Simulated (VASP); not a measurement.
# GaAs (an interface model) in VASP: further runs

Runs on GaAs (an interface model). Level: PBE. Tasks: single point.

Everything below comes from runs of VASP 6.6.1. Logs are shortened: lines on timing, memory, paths and dates and some standing lists are left out, and cuts for length are marked.

## (1) The cell of the first run

The cell holds layers of an interface, 12 atoms: a = 4.063 Å, b = 4.063 Å, c = 19.903 Å, α = 90.00°, β = 90.00°, γ = 120.00°.

## (2) Single point, PBE

Contents of INCAR:

```
SYSTEM = GaAs
  PREC = Accurate
  ENCUT = 520
  EDIFF = 1E-6
  ISMEAR = 0
  SIGMA = 0.05
  LREAL = .FALSE.
  LASPH = .TRUE.
  NELM = 60
  ALGO = Normal
  ISIF = 2
  LWAVE = .FALSE.
  LCHARG = .TRUE.
  GGA = PE
  LELF = .TRUE.
  LVHAR = .TRUE.
  NBANDS = 66
```

Contents of KPOINTS:

```
Automatic mesh
0
G
  12 12 2
  0 0 0
```

Contents of POSCAR:

```
GaAs
1.0
    4.0626003932      0.0000000000      0.0000000000
   -2.0313001966      3.5183151459      0.0000000000
    0.0000000000      0.0000000000     19.9025959842
Ga As
6 6
Direct
    0.0000000000      0.0000000000      0.0000000000
    0.3333333333      0.6666666667      0.1666666667
    0.6666666667      0.3333333333      0.3333333333
    0.6666666667      0.3333333333      0.7083333333
    0.3333333333      0.6666666667      0.5416666667
    0.0000000000      1.0000000000      0.8750000000
    0.6666666667      0.3333333333      0.2083333333
    0.3333333333      0.6666666667      0.0416666667
    0.0000000000      1.0000000000      0.3750000000
    1.0000000000      0.0000000000      0.5000000000
    0.3333333333      0.6666666667      0.6666666667
    0.6666666667      0.3333333333      0.8333333333
```

Potentials or basis: VASP PAW PBE potentials, release 64 (Ga_d, As).

The run is started by

```bash
$ cat potpaw_PBE.64/Ga_d/POTCAR potpaw_PBE.64/As/POTCAR > POTCAR
$ mpirun -np 1 vasp_std > vasp.out
```

OUTCAR:

```text
SYSTEM = GaAs
   PREC = Accurate
   ENCUT = 520
   EDIFF = 1E-6
   ISMEAR = 0
   LREAL = .FALSE.
   LASPH = .TRUE.
   NELM = 60
   ISIF = 2
   GGA = PE

 ion  position               nearest neighbor table
   1  0.000  0.000  0.000-   6 2.49   8 2.49   8 2.49   8 2.49
   2  0.333  0.667  0.167-   7 2.49   7 2.49   8 2.49   7 2.49
   3  0.667  0.333  0.333-   7 2.49   9 2.49   9 2.49   9 2.49
   4  0.667  0.333  0.708-  11 2.49  11 2.49  12 2.49  11 2.49
   5  0.333  0.667  0.542-  11 2.49  10 2.49  10 2.49  10 2.49
   6  0.000  0.000  0.875-   1 2.49  12 2.49  12 2.49  12 2.49
   7  0.667  0.333  0.208-   2 2.49   2 2.49   3 2.49   2 2.49
   8  0.333  0.667  0.042-   2 2.49   1 2.49   1 2.49   1 2.49
   9  0.000  0.000  0.375-  10 2.49   3 2.49   3 2.49   3 2.49
  10  0.000  0.000  0.500-   9 2.49   5 2.49   5 2.49   5 2.49
  11  0.333  0.667  0.667-   4 2.49   4 2.49   5 2.49   4 2.49
  12  0.667  0.333  0.833-   4 2.49   6 2.49   6 2.49   6 2.49

  LATTYP: Found a hexagonal cell.
 ALAT       =     4.0626003932
 C/A-ratio  =     4.8989794855

  Lattice vectors:

 A1 = (   4.0626003932,   0.0000000000,   0.0000000000)
 A2 = (  -2.0313001966,   3.5183151459,   0.0000000000)
 A3 = (   0.0000000000,   0.0000000000,  19.9025959842)

Analysis of symmetry for initial positions (statically):
=====================================================================
 Subroutine PRICEL returns:
 Original cell was already a primitive cell.

 Routine SETGRP: Setting up the symmetry group for a
 hexagonal supercell.

 Subroutine GETGRP returns: Found 12 space group operations
 (whereof  6 operations were pure point group operations)
 out of a pool of 24 trial point group operations.

The static configuration has the point symmetry C_3v.
 The point group associated with its full space group is D_3d.

Analysis of symmetry for dynamics (positions and initial velocities):
=====================================================================
 Subroutine PRICEL returns:
 Original cell was already a primitive cell.

 Routine SETGRP: Setting up the symmetry group for a
 hexagonal supercell.

 Subroutine GETGRP returns: Found 12 space group operations
 (whereof  6 operations were pure point group operations)
 out of a pool of 24 trial point group operations.

The dynamic configuration has the point symmetry C_3v.
 The point group associated with its full space group is D_3d.

 Subroutine INISYM returns: Found 12 space group operations
[... 123 lines left out ...]
   ISIF   =      2    stress and relaxation
   ISYM   =      2    0-nonsym 1-usesym 2-fastsym
   POTIM  = 0.5000    time-step for ionic-motion
   TEBEG  =    0.0;   TEEND  =   0.0 temperature during run
   PSTRESS=    0.0 pullay stress
   NELECT =     108.0000    total number of electrons
   NUPDOWN=      -1.0000    fix difference up-down
   EMIN   =  10.00;   EMAX   =-10.00  energy-range for DOS
   EFERMI =   0.00;   METHOD = LEGACY
   ISMEAR =     0;   SIGMA  =   0.05  broadening in eV -4-tet -1-fermi 0-gaus
   EFERMI_NEDOS =   21; number of points for ismear=-14 and -15
   IALGO  =     38    algorithm
   IMIX   =      4    mixing-type and parameters
     AMIX     =   0.40;   BMIX     =  1.00
     AMIX_MAG =   1.60;   BMIX_MAG =  1.00
  volume/ion in A,a.u.               =      23.71       159.98
  Fermi-wavevector in a.u.,A,eV,Ry     =   1.185404  2.240090 19.118686  1.405184
  Thomas-Fermi vector in A             =   2.321599
   LORBIT       =      0    0 simple, 1 ext, 2 COOP (PROOUT), +10 PAW based schemes
   GGA     = PE    functional components
   LHFCALC =     F    Hartree Fock is set to
   AEXX    =    0.0000 exact exchange contribution
   IVDW    =     0    specifies the selected vdW correction
   LEPSILON=     F    determine dielectric tensor
   LRPA    =     F    only Hartree local field effects (RPA)
 non-spin polarized calculation
 Gauss-broadening in eV      SIGMA  =   0.05
  energy-cutoff  :      520.00
  volume of cell :      284.48
 maximum number of plane-waves:      7708
   NGX = 15   NGY = 15   NGZ = 75

 number of electron     107.9999958 magnetization

 Free energy of the ion-electron system (eV)
  ---------------------------------------------------
  ext. energy  EPLUGINS =         0.00000000
  ---------------------------------------------------
  free energy    TOTEN  =       -48.79126743 eV

  energy without entropy =      -48.79066332  energy(sigma->0) =      -48.79096538

 E-fermi :   3.9600     XC(G=0):  -9.3799

 val. band max:        3.9598657217   @ k =   0.0833   0.0833   0.0000
 cond. band min:       4.0605485304   @ k =   0.5000   0.0000   0.0000
 fundamental gap:      0.1006828087
 Fermi energy:         3.9600388232

 k-point     1 :       0.0000    0.0000    0.0000
  band No.  band energies     occupation
      1     -11.7262      2.00000
      2     -11.7221      2.00000
      3     -11.7062      2.00000
      4     -11.7062      2.00000
      5     -11.7043      2.00000
      6     -11.7043      2.00000
[... 1645 lines left out ...]
     65       8.0978      0.00000
     66       8.4853      0.00000

 [... further k-points ...]
[... 5 lines left out ...]
  --------------------------------------------------------------------------------------
  -------------------------------------------------------------------------------------
  Total        2.6388236      2.6388236     -0.3679138     -0.0000000      0.0000000      0.0000000
  in kB       14.8618326     14.8618326     -2.0720878     -0.0000000      0.0000000      0.0000000
  external PRESSURE =       9.2171924 kB  Pullay stress =       0.0000000 kB

 VOLUME and BASIS-vectors are now :
 -----------------------------------------------------------------------------
  energy-cutoff  :      520.00
  volume of cell :      284.48
      direct lattice vectors                 reciprocal lattice vectors
     4.062600393  0.000000000  0.000000000     0.246147763  0.142113477  0.000000000
    -2.031300197  3.518315146  0.000000000     0.000000000  0.284226955  0.000000000
     0.000000000  0.000000000 19.902595984     0.000000000  0.000000000  0.050244702

 POSITION                                       TOTAL-FORCE (eV/Angst)
 -----------------------------------------------------------------------------------
      0.00000      0.00000      0.00000        -0.000000      0.000000     -0.146869
     -0.00000      2.34554      3.31710        -0.000000      0.000000     -0.344871
      2.03130      1.17277      6.63420         0.000000     -0.000000     -0.273408
      2.03130      1.17277     14.09767         0.000000     -0.000000      0.344871
     -0.00000      2.34554     10.78057        -0.000000      0.000000      0.273408
      0.00000      0.00000     17.41477         0.000000      0.000000      0.146869
      2.03130      1.17277      4.14637         0.000000      0.000000      0.344505
     -0.00000      2.34554      0.82927        -0.000000     -0.000000      0.431909
      0.00000      0.00000      7.46347        -0.000000      0.000000      0.075675
      0.00000      0.00000      9.95130        -0.000000     -0.000000     -0.075675
     -0.00000      2.34554     13.26840        -0.000000     -0.000000     -0.344505
      2.03130      1.17277     16.58550        -0.000000     -0.000000     -0.431909
 -----------------------------------------------------------------------------------
    total drift:                                0.000000      0.000000     -0.000221

  FREE ENERGIE OF THE ION-ELECTRON SYSTEM (eV)
  ---------------------------------------------------
  free  energy   TOTEN  =       -48.7912674326 eV

  energy  without entropy=      -48.7906633198  energy(sigma->0) =      -48.79096538
```

OSZICAR:

```text
N       E                     dE             d eps       ncg     rms          rms(c)
DAV:   1     0.105280991005E+04    0.10528E+04   -0.47487E+04  5606   0.229E+03
DAV:   2     0.154711226579E+03   -0.89810E+03   -0.86523E+03  5232   0.650E+02
DAV:   3    -0.339062172471E+02   -0.18862E+03   -0.17943E+03  6028   0.195E+02
DAV:   4    -0.490692602326E+02   -0.15163E+02   -0.14938E+02  6026   0.541E+01
DAV:   5    -0.497654503067E+02   -0.69619E+00   -0.69403E+00  6460   0.119E+01    0.693E+00
DAV:   6    -0.488173494776E+02    0.94810E+00   -0.18902E+00  6960   0.231E+01    0.416E+00
DAV:   7    -0.488015023909E+02    0.15847E-01   -0.20640E+00  5920   0.721E+00    0.141E+00
DAV:   8    -0.487871933928E+02    0.14309E-01   -0.26143E-01  5976   0.434E+00    0.622E-01
DAV:   9    -0.487898226550E+02   -0.26293E-02   -0.52630E-02  6488   0.105E+00    0.165E-01
DAV:  10    -0.487903979565E+02   -0.57530E-03   -0.98294E-03  6104   0.839E-01    0.117E-01
DAV:  11    -0.487911344487E+02   -0.73649E-03   -0.19868E-03  5760   0.323E-01    0.456E-02
DAV:  12    -0.487912418769E+02   -0.10743E-03   -0.51953E-04  6008   0.179E-01    0.193E-02
DAV:  13    -0.487912650022E+02   -0.23125E-04   -0.14573E-04  6856   0.495E-02    0.827E-03
DAV:  14    -0.487912668992E+02   -0.18970E-05   -0.14984E-05  6144   0.228E-02    0.382E-03
DAV:  15    -0.487912674326E+02   -0.53337E-06   -0.10470E-06  3776   0.858E-03
   1 F= -.48791267E+02 E0= -.48790965E+02  d E =-.604113E-03
```

Wall time 17 min (1 thread of Intel Xeon Platinum 8259CL at 2.50GHz (Skylake/Cascade Lake), shared host); peak memory 0.67 GiB.

Results:

| Quantity | Value |
| --- | --- |
| Free energy | -48.7913 eV |
| Pressure | 0.9 GPa |
| Largest force | 0.432 eV/Å |
| Band gap on the k mesh | zero (bands 54 and 55 overlap by 0.33 eV) |

Forces on the atoms (eV/Å):
```
Ga   0.000  0.000 -0.147
Ga   0.000  0.000 -0.345
Ga   0.000  0.000 -0.273
Ga   0.000  0.000  0.345
Ga   0.000  0.000  0.273
Ga   0.000  0.000  0.147
As   0.000  0.000  0.345
As   0.000  0.000  0.432
As   0.000  0.000  0.076
As   0.000  0.000 -0.076
As   0.000  0.000 -0.345
As   0.000  0.000 -0.432
```

Levels at points of the mesh, in eV from the Fermi level:
| k point | band 51 | band 52 | band 53 | band 54 | band 55 | band 56 | band 57 | band 58 |
| --- | --- | --- | --- | --- | --- | --- | --- | --- |
| (0.00, 0.00, 0.00) | -0.51 | -0.51 | -0.31 | -0.31 | -0.22 | -0.07 | 0.46 | 0.78 |
| (0.50, 0.00, 0.00) | -2.12 | -1.79 | -1.36 | -0.95 | 0.10 | 0.55 | 0.93 | 1.31 |
| (0.00, 0.00, 0.50) | -0.47 | -0.47 | -0.42 | -0.33 | -0.33 | 0.46 | 0.51 | 0.88 |
| (0.50, 0.00, 0.50) | -2.23 | -1.71 | -1.39 | -1.26 | 0.50 | 0.52 | 1.12 | 1.22 |

## (3) Single point, PBE

This run uses another cell than the first one, of 23.80 Å³/atom.

Contents of INCAR:

```
PREC = Accurate
ENCUT = 520
EDIFF = 1E-6
ISMEAR = 0
SIGMA = 0.05
LREAL = False
LASPH = True
NELM = 80
ALGO = Normal
ISIF = 2
LWAVE = False
LCHARG = True
GGA = PE
LELF = True
LVHAR = True
NBANDS = 66
```

Contents of KPOINTS:

```
regular mesh
0
Gamma
  12 12 2
```

Contents of POSCAR:

```
GaAs
1.0
    4.0626003932      0.0000000000      0.0000000000
   -2.0313001966      3.5183151459      0.0000000000
    0.0000000000      0.0000000000     19.9809508650
Ga As
6 6
Direct
    0.0000000000      0.0000000000      0.0000533498
    0.3333333333      0.6666666667      0.1666309193
    0.6666666667      0.3333333333      0.3328200727
    0.6666666667      0.3333333333      0.7083690807
    0.3333333333      0.6666666667      0.5421799273
    0.0000000000      1.0000000000      0.8749466502
    0.6666666667      0.3333333333      0.2101351709
    0.3333333333      0.6666666667      0.0440996346
    0.0000000000      1.0000000000      0.3754310533
    1.0000000000      0.0000000000      0.4995689467
    0.3333333333      0.6666666667      0.6648648291
    0.6666666667      0.3333333333      0.8309003654
```

Potentials or basis: VASP PAW PBE potentials, release 64 (Ga_d, As).

The run is started by

```bash
$ cat potpaw_PBE.64/Ga_d/POTCAR potpaw_PBE.64/As/POTCAR > POTCAR
$ mpirun -np 1 vasp_std > vasp.out
```

OUTCAR:

```text
PREC = Accurate
   ENCUT = 520
   EDIFF = 1E-6
   ISMEAR = 0
   LREAL = False
   LASPH = True
   NELM = 80
   ISIF = 2
   GGA = PE

 ion  position               nearest neighbor table
   1  0.000  0.000  0.000-   6 2.50   8 2.51   8 2.51   8 2.51
   2  0.333  0.667  0.167-   8 2.45   7 2.50   7 2.50   7 2.50
   3  0.667  0.333  0.333-   7 2.45   9 2.50   9 2.50   9 2.50
   4  0.667  0.333  0.708-  12 2.45  11 2.50  11 2.50  11 2.50
   5  0.333  0.667  0.542-  11 2.45  10 2.50  10 2.50  10 2.50
   6  0.000  0.000  0.875-   1 2.50  12 2.51  12 2.51  12 2.51
   7  0.667  0.333  0.210-   3 2.45   2 2.50   2 2.50   2 2.50
   8  0.333  0.667  0.044-   2 2.45   1 2.51   1 2.51   1 2.51
   9  0.000  0.000  0.375-  10 2.48   3 2.50   3 2.50   3 2.50
  10  0.000  0.000  0.500-   9 2.48   5 2.50   5 2.50   5 2.50
  11  0.333  0.667  0.665-   5 2.45   4 2.50   4 2.50   4 2.50
  12  0.667  0.333  0.831-   4 2.45   6 2.51   6 2.51   6 2.51

  LATTYP: Found a hexagonal cell.
 ALAT       =     4.0626003932
 C/A-ratio  =     4.9182663642

  Lattice vectors:

 A1 = (   4.0626003932,   0.0000000000,   0.0000000000)
 A2 = (  -2.0313001966,   3.5183151459,   0.0000000000)
 A3 = (   0.0000000000,   0.0000000000,  19.9809508650)

Analysis of symmetry for initial positions (statically):
=====================================================================
 Subroutine PRICEL returns:
 Original cell was already a primitive cell.

 Routine SETGRP: Setting up the symmetry group for a
 hexagonal supercell.

 Subroutine GETGRP returns: Found 12 space group operations
 (whereof  6 operations were pure point group operations)
 out of a pool of 24 trial point group operations.

The static configuration has the point symmetry C_3v.
 The point group associated with its full space group is D_3d.

Analysis of symmetry for dynamics (positions and initial velocities):
=====================================================================
[... 155 lines left out ...]
   LORBIT       =      0    0 simple, 1 ext, 2 COOP (PROOUT), +10 PAW based schemes
   GGA     = PE    functional components
   LHFCALC =     F    Hartree Fock is set to
   AEXX    =    0.0000 exact exchange contribution
   IVDW    =     0    specifies the selected vdW correction
   LEPSILON=     F    determine dielectric tensor
   LRPA    =     F    only Hartree local field effects (RPA)
 non-spin polarized calculation
 Gauss-broadening in eV      SIGMA  =   0.05
  energy-cutoff  :      520.00
  volume of cell :      285.60
 maximum number of plane-waves:      7748
   NGX = 15   NGY = 15   NGZ = 75

 number of electron     107.9999960 magnetization

 Free energy of the ion-electron system (eV)
  ---------------------------------------------------
  ext. energy  EPLUGINS =         0.00000000
  ---------------------------------------------------
  free energy    TOTEN  =       -48.82818983 eV

  energy without entropy =      -48.82757801  energy(sigma->0) =      -48.82788392

 E-fermi :   3.8080     XC(G=0):  -9.3614

 val. band max:        3.7948255995   @ k =   0.0833   0.0833   0.0000
 cond. band min:       3.8460703611   @ k =   0.0000   0.0000   0.0000
 fundamental gap:      0.0512447616
 Fermi energy:         3.8079763766

 k-point     1 :       0.0000    0.0000    0.0000
  band No.  band energies     occupation
      1     -11.7612      2.00000
      2     -11.7578      2.00000
      3     -11.7341      2.00000
      4     -11.7341      2.00000
      5     -11.7324      2.00000
      6     -11.7324      2.00000
[... 1645 lines left out ...]
     65       7.9864      0.00000
     66       8.4358      0.00000

 [... further k-points ...]
[... 5 lines left out ...]
  --------------------------------------------------------------------------------------
  -------------------------------------------------------------------------------------
  Total        1.6414413      1.6414413      0.3409495      0.0000000      0.0000000     -0.0000000
  in kB        9.2083313      9.2083313      1.9126946      0.0000000      0.0000000     -0.0000000
  external PRESSURE =       6.7764524 kB  Pullay stress =       0.0000000 kB

 VOLUME and BASIS-vectors are now :
 -----------------------------------------------------------------------------
  energy-cutoff  :      520.00
  volume of cell :      285.60
      direct lattice vectors                 reciprocal lattice vectors
     4.062600393  0.000000000  0.000000000     0.246147763  0.142113477  0.000000000
    -2.031300197  3.518315146  0.000000000     0.000000000  0.284226955  0.000000000
     0.000000000  0.000000000 19.980950865     0.000000000  0.000000000  0.050047668

 POSITION                                       TOTAL-FORCE (eV/Angst)
 -----------------------------------------------------------------------------------
      0.00000      0.00000      0.00107        -0.000000      0.000000     -0.021882
     -0.00000      2.34554      3.32944         0.000000      0.000000      0.012103
      2.03130      1.17277      6.65006         0.000000     -0.000000      0.003652
      2.03130      1.17277     14.15389        -0.000000     -0.000000     -0.012103
     -0.00000      2.34554     10.83327        -0.000000      0.000000     -0.003652
      0.00000      0.00000     17.48227         0.000000      0.000000      0.021882
      2.03130      1.17277      4.19870         0.000000     -0.000000     -0.003326
     -0.00000      2.34554      0.88115        -0.000000      0.000000     -0.004717
      0.00000      0.00000      7.50147        -0.000000     -0.000000     -0.012861
      0.00000      0.00000      9.98186        -0.000000     -0.000000      0.012861
     -0.00000      2.34554     13.28463        -0.000000     -0.000000      0.003326
      2.03130      1.17277     16.60218         0.000000     -0.000000      0.004717
 -----------------------------------------------------------------------------------
    total drift:                               -0.000000     -0.000000      0.000299

  FREE ENERGIE OF THE ION-ELECTRON SYSTEM (eV)
  ---------------------------------------------------
  free  energy   TOTEN  =       -48.8281898325 eV

  energy  without entropy=      -48.8275780099  energy(sigma->0) =      -48.82788392
```

stdout:

```text
POSCAR found type information on POSCAR GaAs
 POSCAR found :  2 types and      12 ions
 scaLAPACK will be used
 LDA part: xc-table for (Slater+PW92), standard interpolation
 POSCAR, INCAR and KPOINTS ok, starting setup
 FFT: planning ... GRIDC
 FFT: planning ... GRID_SOFT
 FFT: planning ... GRID
 WAVECAR not read
 entering main loop
```

Wall time 18 min (1 thread of Intel Xeon Platinum 8259CL at 2.50GHz (Skylake/Cascade Lake), shared host); peak memory 0.67 GiB.

Results:

* Free energy: -48.8282 eV
* Pressure: 0.7 GPa
* Largest force: 0.022 eV/Å
* Band gap on the k mesh: zero (bands 54 and 55 overlap by 0.15 eV)

Forces on the atoms (eV/Å):
```
Ga   0.000  0.000 -0.022
Ga   0.000  0.000  0.012
Ga   0.000  0.000  0.004
Ga   0.000  0.000 -0.012
Ga   0.000  0.000 -0.004
Ga   0.000  0.000  0.022
As   0.000  0.000 -0.003
As   0.000  0.000 -0.005
As   0.000  0.000 -0.013
As   0.000  0.000  0.013
As   0.000  0.000  0.003
As   0.000  0.000  0.005
```

The gap in the log of VASP goes by the Fermi energy; the results here count the filled bands.